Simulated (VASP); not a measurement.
# InSb (Imm2) in VASP: relaxation of the atoms with LDA

Aim: the relaxation of the atoms of InSb with LDA.

Everything below comes from runs of VASP 6.6.1. Logs are shortened: lines on timing, memory, paths and dates and some standing lists are left out, and cuts for length are marked.

### 1 The cell of the first run

Symmetry: Imm2, No. 44, orthorhombic system. Conventional cell: a = 4.559 Å, b = 4.607 Å, c = 6.415 Å, α = 90.00°, β = 90.00°, γ = 90.00°. Within 3.7 Å of In (site symmetry mm2) lie 4 Sb at 2.79 to 2.80 Å. Sb (site symmetry mm2) has 4 In at 2.79 to 2.80 Å within 3.7 Å.

### 2 Relaxation of the atoms, LDA (strained cell)

The input, INCAR:

```
  ALGO = Normal
  EDIFF = 1E-7
  EDIFFG = -0.002
  ENCUT = 450
  GGA_COMPAT = False
  IBRION = 2
  ISIF = 2
  ISMEAR = 0
  LASPH = True
  LCHARG = False
  LREAL = False
  LWAVE = False
  NELM = 120
  NELMIN = 4
  NSW = 60
  PREC = Accurate
  SIGMA = 0.1
```

The input, KPOINTS:

```
k-points
0
Gamma
  10 10 10
```

The input, POSCAR:

```
InSb
1.0
    0.0168099935      3.2406902429      3.2073623044
    3.2406902429      0.0168099935      3.2073623044
    3.2575002364      3.2575002364      0.0000000000
In Sb
1 1
Direct
    0.0009153807      0.0009153807     -0.0009153807
    0.2490846193      0.2490846193      0.2509153807
```

Potentials or basis: VASP PAW LDA potentials, release 64 (In_d, Sb).

The run is started by

```
$ cat potpaw_LDA.64/In_d/POTCAR potpaw_LDA.64/Sb/POTCAR > POTCAR
$ mpirun -np 1 vasp_std > vasp.out
```

OUTCAR:

```text
EDIFF = 1E-7
   EDIFFG = -0.002
   ENCUT = 450
   IBRION = 2
   ISIF = 2
   ISMEAR = 0
   LASPH = True
   LREAL = False
   NELM = 120
   NELMIN = 4
   NSW = 60
   PREC = Accurate

 ion  position               nearest neighbor table
   1  0.001  0.001  0.999-   2 2.79   2 2.79   2 2.80   2 2.80
   2  0.249  0.249  0.251-   1 2.79   1 2.79   1 2.80   1 2.80

  LATTYP: Found a body centered orthorhombic cell.
 ALAT       =     4.5592551722
 B/A-ratio  =     1.0104284230
 C/A-ratio  =     1.4069676661

  Lattice vectors:

 A1 = (   3.2406902429,   0.0168099935,  -3.2073623044)
 A2 = (  -3.2406902429,  -0.0168099935,  -3.2073623044)
 A3 = (   0.0168099935,   3.2406902429,   3.2073623044)

Analysis of symmetry for initial positions (statically):
=====================================================================
 Subroutine PRICEL returns:
 Original cell was already a primitive cell.

 Routine SETGRP: Setting up the symmetry group for a
 body centered orthorhombic supercell.

 Subroutine GETGRP returns: Found  4 space group operations
 (whereof  4 operations were pure point group operations)
 out of a pool of  8 trial point group operations.

The static configuration has the point symmetry C_2v.

Analysis of symmetry for dynamics (positions and initial velocities):
=====================================================================
 Subroutine PRICEL returns:
 Original cell was already a primitive cell.

 Routine SETGRP: Setting up the symmetry group for a
 body centered orthorhombic supercell.

 Subroutine GETGRP returns: Found  4 space group operations
 (whereof  4 operations were pure point group operations)
 out of a pool of  8 trial point group operations.

The dynamic configuration has the point symmetry C_2v.

 Subroutine INISYM returns: Found  4 space group operations
 (whereof  4 operations are pure point group operations),
 and found     1 'primitive' translations

----------------------------------------------------------------------------------------

                                     Primitive cell

  volume of cell :      67.3661

  direct lattice vectors                    reciprocal lattice vectors
     0.016809993  3.240690243  3.207362304    -0.155092609  0.155092609  0.155891338
     3.240690243  0.016809993  3.207362304     0.155092609 -0.155092609  0.155891338
     3.257500236  3.257500236  0.000000000     0.153491931  0.153491931 -0.155891338

  length of vectors
     4.559553572  4.559553572  4.606801014     0.269090216  0.269090216  0.267248301

  position of ions in fractional coordinates (direct lattice)
     0.000915381  0.000915381  0.999084619
     0.249084619  0.249084619  0.250915381

  ion indices of the primitive-cell ions
   primitive index   ion index
                 1           1
                 2           2

----------------------------------------------------------------------------------------

 KPOINTS: k-points

Automatic generation of k-mesh.
 Grid dimensions read from file:
 generate k-points for:   10   10   10

 Generating k-lattice:

  Cartesian coordinates                     Fractional coordinates (reciprocal lattice)
    -0.015509261  0.015509261  0.015589134     0.100000000  0.000000000  0.000000000
     0.015509261 -0.015509261  0.015589134     0.000000000  0.100000000  0.000000000
     0.015349193  0.015349193 -0.015589134     0.000000000  0.000000000  0.100000000

  Length of vectors
     0.026909022  0.026909022  0.026724830

  Shift w.r.t. Gamma in fractional coordinates (k-lattice)
     0.000000000  0.000000000  0.000000000

 Subroutine IBZKPT returns following result:
 ===========================================

 Found    171 irreducible k-points:

 Following reciprocal coordinates:
            Coordinates               Weight
  0.000000  0.000000  0.000000      1.000000
  0.100000  0.000000  0.000000      4.000000
  0.200000  0.000000  0.000000      4.000000
  0.300000  0.000000  0.000000      4.000000
  0.400000  0.000000  0.000000      4.000000
  0.500000  0.000000  0.000000      2.000000
[... 16 lines left out ...]
  0.300000  0.300000  0.000000      2.000000
  0.400000  0.300000  0.000000      4.000000
 [... further k-points ...]
   k-points           NKPTS =    171   k-points in BZ     NKDIM =    171   number of bands    NBANDS=     13
   number of dos      NEDOS =    301   number of ions     NIONS =      2
   total plane-waves  NPLWV =  32768
   dimension x,y,z NGX =    32 NGY =   32 NGZ =   32
   dimension x,y,z NGXF=    64 NGYF=   64 NGZF=   64
   ions per type =               1   1
   NGX,Y,Z   is equivalent  to a cutoff of  11.67, 11.67, 11.55 a.u.
   NGXF,Y,Z  is equivalent  to a cutoff of  23.34, 23.34, 23.10 a.u.
 SYSTEM =  unknown system
   PREC   = accura    normal or accurate (medium, high low for compatibility)
   ISTART =      0    job   : 0-new  1-cont  2-samecut
   ICHARG =      2    charge: 1-file 2-atom 10-const
   ISPIN  =      1    spin polarized calculation?
   LNONCOLLINEAR =      F non collinear calculations
   LSORBIT =      F    spin-orbit coupling
   LASPH  =      T    aspherical Exc in radial PAW
   ENCUT  =  450.0 eV  33.07 Ry    5.75 a.u.   7.89  7.89  7.97*2*pi/ulx,y,z
   NELM   =    120;   NELMIN=  4; NELMDL= -5     # of ELM steps
   EDIFF  = 0.1E-06   stopping-criterion for ELM
   LREAL  =      F    real-space projection
   EDIFFG = -.2E-02   stopping-criterion for IOM
   NSW    =     60    number of steps for IOM
   IBRION =      2    ionic relax: 0-MD 1-quasi-New 2-CG
   NFREE  =      1    steps in history (QN), initial steepest desc. (CG)
   ISIF   =      2    stress and relaxation
   ISYM   =      2    0-nonsym 1-usesym 2-fastsym
   POTIM  = 0.5000    time-step for ionic-motion
   TEBEG  =    0.0;   TEEND  =   0.0 temperature during run
   PSTRESS=    0.0 pullay stress
   NELECT =      18.0000    total number of electrons
   NUPDOWN=      -1.0000    fix difference up-down
   EMIN   =  10.00;   EMAX   =-10.00  energy-range for DOS
   EFERMI =   0.00;   METHOD = LEGACY
   ISMEAR =     0;   SIGMA  =   0.10  broadening in eV -4-tet -1-fermi 0-gaus
   EFERMI_NEDOS =   21; number of points for ismear=-14 and -15
   IALGO  =     38    algorithm
   IMIX   =      4    mixing-type and parameters
     AMIX     =   0.40;   BMIX     =  1.00
     AMIX_MAG =   1.60;   BMIX_MAG =  1.00
  volume/ion in A,a.u.               =      33.68       227.30
  Fermi-wavevector in a.u.,A,eV,Ry     =   1.054432  1.992587 15.127320  1.111827
  Thomas-Fermi vector in A             =   2.189592
   LORBIT       =      0    0 simple, 1 ext, 2 COOP (PROOUT), +10 PAW based schemes
   GGA     = CA    functional components
   LHFCALC =     F    Hartree Fock is set to
   AEXX    =    0.0000 exact exchange contribution
   IVDW    =     0    specifies the selected vdW correction
   LEPSILON=     F    determine dielectric tensor
   LRPA    =     F    only Hartree local field effects (RPA)
 conjugate gradient relaxation of ions
 non-spin polarized calculation
 Gauss-broadening in eV      SIGMA  =   0.10
  energy-cutoff  :      450.00
  volume of cell :       67.37
 maximum number of plane-waves:      1472
   NGX = 15   NGY = 15   NGZ = 15

 number of electron      18.0000004 magnetization

 Free energy of the ion-electron system (eV)
  ---------------------------------------------------
  ext. energy  EPLUGINS =         0.00000000
  ---------------------------------------------------
  free energy    TOTEN  =        -8.21487502 eV

  energy without entropy =       -8.21469667  energy(sigma->0) =       -8.21478584

 E-fermi :   5.0343     XC(G=0):  -9.0315

 val. band max:        5.0233630955   @ k =   0.0000   0.0000   0.0000
 cond. band min:       5.3798854841   @ k =   0.5000   0.0000   0.0000
 fundamental gap:      0.3565223886
 Fermi energy:         5.0343001508

 k-point     1 :       0.0000    0.0000    0.0000
  band No.  band energies     occupation
      1      -9.5908      2.00000
      2      -9.5905      2.00000
      3      -9.5888      2.00000
      4      -9.5007      2.00000
      5      -9.4997      2.00000
      6      -5.8428      2.00000
      7       4.6718      2.00000
      8       4.9351      1.83924
      9       5.0087      1.28254
     10       5.0234      1.12292
     11       7.8683      0.00000
     12       7.8841      0.00000
     13       7.9442      0.00000

 k-point     2 :       0.1000    0.0000    0.0000
  band No.  band energies     occupation
      1      -9.5955      2.00000
      2      -9.5883      2.00000
      3      -9.5871      2.00000
      4      -9.5009      2.00000
      5      -9.4999      2.00000
      6      -5.7493      2.00000
      7       3.4523      2.00000
      8       4.7883      1.99950
      9       4.8723      1.97806
     10       5.7491      0.00000
     11       8.0678      0.00000
     12       8.0960      0.00000
     13       8.1287      0.00000

 k-point     3 :       0.2000    0.0000    0.0000
  band No.  band energies     occupation
      1      -9.6089      2.00000
      2      -9.5826      2.00000
      3      -9.5816      2.00000
      4      -9.5011      2.00000
      5      -9.5001      2.00000
      6      -5.4795      2.00000
      7       2.0040      2.00000
      8       4.4746      2.00000
      9       4.5632      2.00000
     10       5.8286      0.00000
     11       8.4587      0.00000
     12       8.4974      0.00000
     13       9.0223      0.00000
[... 305 lines left out ...]
 k-point    23 :       0.3000    0.3000    0.0000
  band No.  band energies     occupation
      1      -9.6486      2.00000
      2      -9.5609      2.00000
      3      -9.5598      2.00000
      4      -9.5141      2.00000
      5      -9.4933      2.00000
      6      -4.7949      2.00000
      7       0.6186      2.00000
      8       3.1553      2.00000
      9       3.2506      2.00000
     10       6.2266      0.00000
     11       7.2316      0.00000
     12      10.9334      0.00000
     13      10.9408      0.00000

 k-point    24 :       0.4000    0.3000    0.0000
  band No.  band energies     occupation
      1      -9.6588      2.00000
      2      -9.5562      2.00000
      3      -9.5539      2.00000
      4      -9.5160      2.00000
      5      -9.4925      2.00000
      6      -4.4377      2.00000
      7      -0.0428      2.00000
      8       2.7991      2.00000
      9       2.9667      2.00000
     10       6.3333      0.00000
     11       7.2248      0.00000
     12      10.7842      0.00000
     13      11.3196      0.00000

 [... further k-points ...]

------------------------ aborting loop because EDIFF is reached ----------------------------------------

  FORCE on cell =-STRESS in cart. coord.  units (eV):
  Direction    XX          YY          ZZ          XY          YZ          ZX
  --------------------------------------------------------------------------------------
  -------------------------------------------------------------------------------------
  Total       -0.0793400     -0.0793400      0.0444240     -0.1246307      0.0000000      0.0000000
  in kB       -1.8869534     -1.8869534      1.0565434     -2.9641094      0.0000000      0.0000000
  external PRESSURE =      -0.9057878 kB  Pullay stress =       0.0000000 kB

 VOLUME and BASIS-vectors are now :
 -----------------------------------------------------------------------------
  energy-cutoff  :      450.00
  volume of cell :       67.37
      direct lattice vectors                 reciprocal lattice vectors
     0.016809993  3.240690243  3.207362304    -0.155092609  0.155092609  0.155891338
     3.240690243  0.016809993  3.207362304     0.155092609 -0.155092609  0.155891338
     3.257500236  3.257500236  0.000000000     0.153491931  0.153491931 -0.155891338

 POSITION                                       TOTAL-FORCE (eV/Angst)
 -----------------------------------------------------------------------------------
      3.25750      3.25750      0.00587         0.000000      0.000000     -0.001232
      1.62875      1.62875      1.59781         0.000000      0.000000      0.001232
 -----------------------------------------------------------------------------------
    total drift:                               -0.000000     -0.000000     -0.000323

  FREE ENERGIE OF THE ION-ELECTRON SYSTEM (eV)
  ---------------------------------------------------
  free  energy   TOTEN  =        -8.2148750156 eV

  energy  without entropy=       -8.2146966726  energy(sigma->0) =       -8.21478584

 reached required accuracy - stopping structural energy minimisation
```

It took 1.9 min on 1 thread of Intel Xeon 8259CL, shared host; peak memory 0.26 GiB.

Results:

* Free energy: -8.2149 eV
* Pressure after relaxing: -0.1 GPa
* Band gap on the k mesh: 0.01 eV

Final structure:
```xyz
2
Lattice="0.0168 3.2407 3.2074 3.2407 0.0168 3.2074 3.2575 3.2575 0.0000" Properties=species:S:1:pos:R:3 pbc="T T T"
In    3.2575    3.2575    0.0059
Sb    1.6288    1.6288    1.5978
```

Caveat: the cell differs from its parent crystal (strained cell); the smearing spreads over this small gap; semilocal functionals underestimate gaps, and a narrow one can read as zero; spin-orbit coupling is left out, which moves the levels of the heavy elements.

The gap in the log of VASP goes by the Fermi energy; the results here count the filled bands.